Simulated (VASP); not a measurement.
A run of VASP 6.6.1:

Contents of INCAR:

```
ALGO = Normal
EDIFF = 1E-6
ENCUT = 600
GGA = PE
GGA_COMPAT = F
ISIF = 2
ISMEAR = 0
LASPH = T
LCHARG = F
LREAL = F
LWAVE = F
NBANDS = 16
NELM = 120
PREC = Accurate
SIGMA = 0.02
```

File KPOINTS:

```
k-points
0
Gamma
  10 10 10
```

Contents of POSCAR:

```
GaN
1.0
    0.0000000000      2.2744128246      2.2744128246
    2.2744128246      0.0000000000      2.2744128246
    2.2744128246      2.2744128246      0.0000000000
Ga N
1 1
Direct
    0.0000000000      0.0000000000      0.0000000000
    0.2500000000      0.2500000000      0.2500000000
```

Potentials or basis: VASP PAW PBE potentials, release 64 (Ga_d, N).

Launch:

```console
$ cat potpaw_PBE.64/Ga_d/POTCAR potpaw_PBE.64/N/POTCAR > POTCAR
$ mpirun -np 1 vasp_std > vasp.out
```

Hardware: 1 thread of Intel Xeon 8481C, with other jobs on the host.

Task: How long does it take, and how much memory?

Result: Run time: 20 s on 1 thread of Intel Xeon 8481C, on a shared host, peak memory 0.17 GiB. Counts: scf iterations 13, k points 47.
